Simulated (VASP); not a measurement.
# Mg3Zn5O8 (an interface model) in VASP: notebook, part 2 of 2

VASP 6.6.1. Earlier steps stand in the parts before.

## Step 3: Single point, PBEsol

This run uses another cell than the first one, of 9.51 Å³/atom.

Input file INCAR:

```
SYSTEM = Mg3Zn5O8
PREC = Accurate
ENCUT = 520
EDIFF = 1E-6
ISMEAR = -1
SIGMA = 0.05
LREAL = .FALSE.
LASPH = .TRUE.
NELM = 120
ALGO = Normal
ISIF = 2
LWAVE = .FALSE.
LCHARG = .FALSE.
GGA = PS
NBANDS = 71
GGA_COMPAT = .FALSE.
```

Input file KPOINTS:

```
regular mesh
0
G
  6 6 1
  0 0 0
```

Input file POSCAR:

```
Mg3Zn5O8
1.0
    2.1072020000      2.1072020000      0.0000000000
   -2.1072020000      2.1072020000      0.0000000000
    0.0000000000      0.0000000000     17.1255200618
O Mg Zn
8 3 5
Direct
    0.5000000000      0.5000000000      0.9999010000
    0.5000000000      0.5000000000      0.2452720000
    0.5000000000      0.5000000000      0.4962650000
    0.5000000000      0.5000000000      0.7488660000
    0.0000000000      0.0000000000      0.1225900000
    0.0000000000      0.0000000000      0.3700140000
    0.0000000000      0.0000000000      0.6225660000
    0.0000000000      0.0000000000      0.8751310000
    0.0000000000      0.0000000000      0.9985190000
    0.0000000000      0.0000000000      0.2466090000
    0.5000000000      0.5000000000      0.1225690000
    0.0000000000      0.0000000000      0.4960930000
    0.0000000000      0.0000000000      0.7489840000
    0.5000000000      0.5000000000      0.3706650000
    0.5000000000      0.5000000000      0.6225280000
    0.5000000000      0.5000000000      0.8744560000
```

Potentials or basis: VASP PAW PBE potentials, release 64 (O, Mg, Zn).

Run with:

```sh
> cat potpaw_PBE.64/O/POTCAR potpaw_PBE.64/Mg/POTCAR potpaw_PBE.64/Zn/POTCAR > POTCAR
> mpirun -np 1 vasp_std > vasp.out
```

OUTCAR:

```text
SYSTEM = Mg3Zn5O8
   PREC = Accurate
   ENCUT = 520
   EDIFF = 1E-6
   ISMEAR = -1
   LREAL = .FALSE.
   LASPH = .TRUE.
   NELM = 120
   ISIF = 2
   GGA = PS

 ion  position               nearest neighbor table
   1  0.500  0.500  1.000-  11 2.10   9 2.11   9 2.11   9 2.11   9 2.11  16 2.15
   2  0.500  0.500  0.245-  11 2.10  10 2.11  10 2.11  10 2.11  10 2.11  14 2.15
   3  0.500  0.500  0.496-  12 2.11  12 2.11  12 2.11  12 2.11  14 2.15  15 2.16
   4  0.500  0.500  0.749-  13 2.11  13 2.11  13 2.11  13 2.11  16 2.15  15 2.16
   5  0.000  0.000  0.123-  11 2.11  11 2.11  11 2.11  11 2.11  10 2.12   9 2.12
   6  0.000  0.000  0.370-  14 2.11  14 2.11  14 2.11  14 2.11  10 2.11  12 2.16
[... 952 lines left out ...]
  external PRESSURE =      20.8135015 kB  Pullay stress =       0.0000000 kB

 VOLUME and BASIS-vectors are now :
 -----------------------------------------------------------------------------
  energy-cutoff  :      520.00
  volume of cell :      152.08
      direct lattice vectors                 reciprocal lattice vectors
     2.107202000  2.107202000  0.000000000     0.237281476  0.237281476  0.000000000
    -2.107202000  2.107202000  0.000000000    -0.237281476  0.237281476  0.000000000
     0.000000000  0.000000000 17.125520062     0.000000000  0.000000000  0.058392387

 POSITION                                       TOTAL-FORCE (eV/Angst)
 -----------------------------------------------------------------------------------
      0.00000      2.10720     17.12382        -0.000000     -0.000000      0.039923
      0.00000      2.10720      4.20041        -0.000000     -0.000000     -0.043394
      0.00000      2.10720      8.49880         0.000000      0.000000     -0.002001
      0.00000      2.10720     12.82472         0.000000      0.000000     -0.000903
      0.00000      0.00000      2.09942        -0.000000     -0.000000     -0.001125
      0.00000      0.00000      6.33668        -0.000000     -0.000000     -0.040138
[... 8 lines left out ...]
      0.00000      2.10720     10.66112        -0.000000     -0.000000      0.003470
      0.00000      2.10720     14.97551         0.000000      0.000000      0.006135
 -----------------------------------------------------------------------------------
    total drift:                                0.000000     -0.000000      0.000627

  FREE ENERGIE OF THE ION-ELECTRON SYSTEM (eV)
  ---------------------------------------------------
  free  energy   TOTEN  =       -84.9498842674 eV

  energy  without entropy=      -84.9498840979  energy(sigma->0) =      -84.94988418
```

OSZICAR:

```text
N       E                     dE             d eps       ncg     rms          rms(c)
DAV:   1     0.138131725379E+04    0.13813E+04   -0.51588E+04  1452   0.218E+03
DAV:   2     0.170481617111E+03   -0.12108E+04   -0.11275E+04  1444   0.576E+02
DAV:   3    -0.770258826483E+02   -0.24751E+03   -0.24079E+03  1498   0.227E+02
DAV:   4    -0.955736195205E+02   -0.18548E+02   -0.18322E+02  1688   0.662E+01
DAV:   5    -0.958840747714E+02   -0.31046E+00   -0.30937E+00  1616   0.912E+00    0.235E+01
DAV:   6    -0.845088527318E+02    0.11375E+02   -0.34946E+01  2354   0.703E+01    0.146E+01
DAV:   7    -0.851862649911E+02   -0.67741E+00   -0.10514E+01  1584   0.160E+01    0.967E+00
DAV:   8    -0.852698015037E+02   -0.83537E-01   -0.35460E+00  2184   0.158E+01    0.365E+00
DAV:   9    -0.849599077016E+02    0.30989E+00   -0.95564E-01  2313   0.122E+01    0.135E+00
DAV:  10    -0.849476064816E+02    0.12301E-01   -0.34287E-01  1928   0.336E+00    0.201E-01
DAV:  11    -0.849502824695E+02   -0.26760E-02   -0.28387E-02  1664   0.956E-01    0.185E-01
DAV:  12    -0.849500808985E+02    0.20157E-03   -0.94864E-04  2064   0.524E-01    0.128E-01
DAV:  13    -0.849498581519E+02    0.22275E-03   -0.13334E-03  2088   0.328E-01    0.261E-02
DAV:  14    -0.849498847121E+02   -0.26560E-04   -0.25621E-04  1753   0.110E-01    0.107E-02
DAV:  15    -0.849498843770E+02    0.33507E-06   -0.19192E-05  1784   0.411E-02    0.745E-03
DAV:  16    -0.849498842674E+02    0.10968E-06   -0.60770E-06  1682   0.220E-02
   1 F= -.84949884E+02 E0= -.84949884E+02  d E =-.169425E-06
```

stdout:

```text
POSCAR found type information on POSCAR O MgZn
 POSCAR found :  3 types and      16 ions
 scaLAPACK will be used
 -----------------------------------------------------------------------------
|                                                                             |
|                                                                             |
|     You enforced a specific xc type in the INCAR file but a different       |
|     I HOPE YOU KNOW WHAT YOU ARE DOING!                                     |
|                                                                             |
 -----------------------------------------------------------------------------

 LDA part: xc-table for (Slater+PW92), standard interpolation
 POSCAR, INCAR and KPOINTS ok, starting setup
 FFT: planning ... GRIDC
 FFT: planning ... GRID_SOFT
 FFT: planning ... GRID
 WAVECAR not read
 entering main loop
```

Run time: 2.3 min. Hardware: 1 thread of Intel Xeon (Emerald Rapids), shared host; peak memory 0.29 GiB.

What came out:

```yaml
Free_energy: -84.9499 eV
Pressure: 2.1 GPa
Largest_force: 0.043 eV/Å
Band_gap_on_the_k_mesh: 1.40 eV (least direct gap 2.48 eV)
```

Forces on the atoms (eV/Å):
```
O    0.000  0.000  0.040
O    0.000  0.000 -0.043
O    0.000  0.000 -0.002
O    0.000  0.000 -0.001
O    0.000  0.000 -0.001
O    0.000  0.000 -0.040
O    0.000  0.000 -0.002
O    0.000  0.000  0.040
Mg   0.000  0.000  0.004
Mg   0.000  0.000 -0.002
Mg   0.000  0.000  0.001
Zn   0.000  0.000  0.005
Zn   0.000  0.000  0.000
Zn   0.000  0.000 -0.007
Zn   0.000  0.000  0.003
Zn   0.000  0.000  0.006
```

Levels at points of the mesh, in eV from the valence-band top:
| k point | band 55 | band 56 | band 57 | band 58 | band 59 | band 60 |
| --- | --- | --- | --- | --- | --- | --- |
| (0.00, 0.00, 0.00) | -1.26 | -1.09 | -1.09 | 1.40 | 2.90 | 3.64 |
| (0.50, 0.00, 0.00) | -0.06 | -0.01 | 0.00 | 5.49 | 5.50 | 6.18 |
| (0.50, 0.50, 0.00) | -2.29 | -2.28 | -2.27 | 4.42 | 4.64 | 5.30 |

Caveat: the PAW data sets were made with another functional, which shifts forces and pressure a little.
